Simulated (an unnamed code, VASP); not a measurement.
## As in VASP and in the unnamed code

```
CELL_PARAMETERS angstrom
1.80840 1.04408 5.76882
-1.80840 1.04408 5.76882
0.00000 -2.08816 5.76882
ATOMIC_POSITIONS crystal
As 0.12663 0.12663 0.12663
As 0.87337 0.87337 0.87337
```

Alike in both runs: functional PBE; k mesh 6 × 6 × 6; occupations gaussian, width 0.1 eV; no spin polarisation.

The unnamed code relaxed the structure, and its values are those at the end. VASP's run is a single point on that final structure, the one shown.

```csv
,VASP,unnamed code
version,VASP 6.6.1,unnamed code
potentials or method,"VASP PAW PBE potentials, release 64 (As_d)","scalar-relativistic, plane waves, PAW"
plane-wave cutoff (eV),510,420
valence electrons in the cell,30,30
```

|  | VASP | unnamed code | unnamed code less VASP |
| --- | --- | --- | --- |
| gap on the k mesh at the Fermi level (eV) | 1.14 | 1.15 | +0.011 |
| least direct gap on the mesh (eV) | 1.44 | 1.46 | +0.020 |
| pressure (GPa) | 0.2 | 0.1 | -0.09 |
| rms of the force components (eV/Å) | 0.013 | 0.002 | -0.0115 |
